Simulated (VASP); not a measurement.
A run of VASP 6.6.1 is set up as follows.

Contents of INCAR:

```
SYSTEM = Ga3BAs4
PREC = Accurate ; ENCUT = 500
EDIFF = 1E-6 ; ISMEAR = 0
SIGMA = 0.1 ; LREAL = .False.
LASPH = .True. ; NELM = 120
ALGO = Normal ; ISIF = 2
LWAVE = .False. ; LCHARG = .False.
GGA = PS ; NBANDS = 41
GGA_COMPAT = .False.
```

KPOINTS

```
regular mesh
0
Gamma
  6 6 4
  0 0 0
```

The input POSCAR:

```
Ga3BAs4
1.0
   -2.7170000000      2.7170000000      0.0000000000
   -2.7170000000     -5.4340000000      2.7170000000
    2.7170000000      2.7170000000      5.4340000000
B Ga As
1 3 4
Direct
    0.0000000000      0.0000000000      0.0000000000
    0.7500000000      0.5000000000      0.2500000000
    0.5000000000      0.0000000000      0.5000000000
    0.2500000000      0.5000000000      0.7500000000
    0.1875000000      0.3750000000      0.0625000000
    0.9375000000      0.8750000000      0.3125000000
    0.6875000000      0.3750000000      0.5625000000
    0.4375000000      0.8750000000      0.8125000000
```

Potentials or basis: VASP PAW PBE potentials, release 64 (B, Ga_d, As).

Launch:

```console
$ cat potpaw_PBE.64/B/POTCAR potpaw_PBE.64/Ga_d/POTCAR potpaw_PBE.64/As/POTCAR > POTCAR
$ mpirun -np 1 vasp_std > vasp.out
```

What does it give for the band gap on the k mesh?

0.73 eV (least direct gap 0.75 eV).

What does it give for the pressure?

2.7 GPa.

Estimate the largest force.

2.862 eV/Å.

Forces on the atoms (eV/Å):
```
B   -0.045 -0.045  0.105
Ga   0.067  0.067 -0.155
Ga  -0.107 -0.107 -0.023
Ga   0.089  0.089  0.010
As   1.435  1.435 -1.417
As  -1.411 -1.411 -1.429
As  -0.068 -0.068  0.048
As   0.039  0.039  2.862
```

Caveat: semilocal functionals underestimate gaps, and a narrow one can read as zero; the PAW data sets were made with another functional, which shifts forces and pressure a little. A k mesh can miss the band edges.

Timing: the PBEsol single point behind this (8 atoms in its input) took 8.2 min on one MPI rank of virtual AMD Turin. The host was shared with other jobs.
